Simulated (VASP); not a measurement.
Input of a VASP 6.6.1 run:

File POSCAR:

```
BAs
1.0
    0.0000000000      2.4161350000      2.4161350000
    2.4161350000      0.0000000000      2.4161350000
    2.4161350000      2.4161350000      0.0000000000
As B
1 1
Direct
    0.2500000000      0.2500000000      0.2500000000
    0.0000000000      0.0000000000      0.0000000000
```

The input INCAR.step1:

```
PREC     = Accurate       # precision mode
ENCUT    = 550            # plane-wave cutoff, eV
ISMEAR   = 1              # smearing method
SIGMA    = 0.0524         # smearing width, eV
LREAL    = False          # projectors in reciprocal space
LASPH    = True           # aspherical terms in the spheres
NELM     = 120            # most SCF steps
NBANDS   = 11             # bands
GGA      = PE             # functional
ALGO     = Normal         # electronic algorithm
EDIFF    = 1E-5           # SCF threshold, eV
LWAVE    = True           # write WAVECAR
LCHARG   = False          # write CHGCAR
GGA_COMPAT= False
```

Contents of INCAR.step2:

```
PREC     = Accurate       # precision mode
ENCUT    = 550            # plane-wave cutoff, eV
EDIFF    = 1E-6           # SCF threshold, eV
ISMEAR   = 1              # smearing method
SIGMA    = 0.0524         # smearing width, eV
LREAL    = False          # projectors in reciprocal space
LASPH    = True           # aspherical terms in the spheres
NELM     = 120            # most SCF steps
ALGO     = Normal         # electronic algorithm
ISIF     = 2              # what is computed and relaxed
LWAVE    = False          # write WAVECAR
LCHARG   = False          # write CHGCAR
METAGGA  = R2SCAN         # meta-GGA
LMIXTAU  = True         
NBANDS   = 11             # bands
ISTART   = 1            
GGA_COMPAT= False
```

File KPOINTS:

```
Automatic mesh
0
Gamma
  9 9 9
```

Potentials or basis: VASP PAW PBE potentials, release 64 (As, B).

Run with:

```bash
$ cat potpaw_PBE.64/As/POTCAR potpaw_PBE.64/B/POTCAR > POTCAR
$ cp INCAR.step1 INCAR
$ mpirun -np 1 vasp_std > vasp.out
$ cp INCAR.step2 INCAR
$ mpirun -np 1 vasp_std > vasp.out
```

(1) What does it give for the pressure?

(2) What does it give for the band gap on the k mesh?

Answers

(1) -3.8 GPa.

(2) 1.47 eV (least direct gap 3.41 eV).

Caveat: the cell stands under tension; the PAW data sets were made with another functional, which shifts forces and pressure a little; an odd mesh through Γ misses points on the zone boundary, where band edges can lie.

Timing: the r2SCAN single point behind this (2 atoms in its input) needed 66 s on one MPI rank of Intel Xeon 8481C. The host was shared with other jobs, which can slow a run.
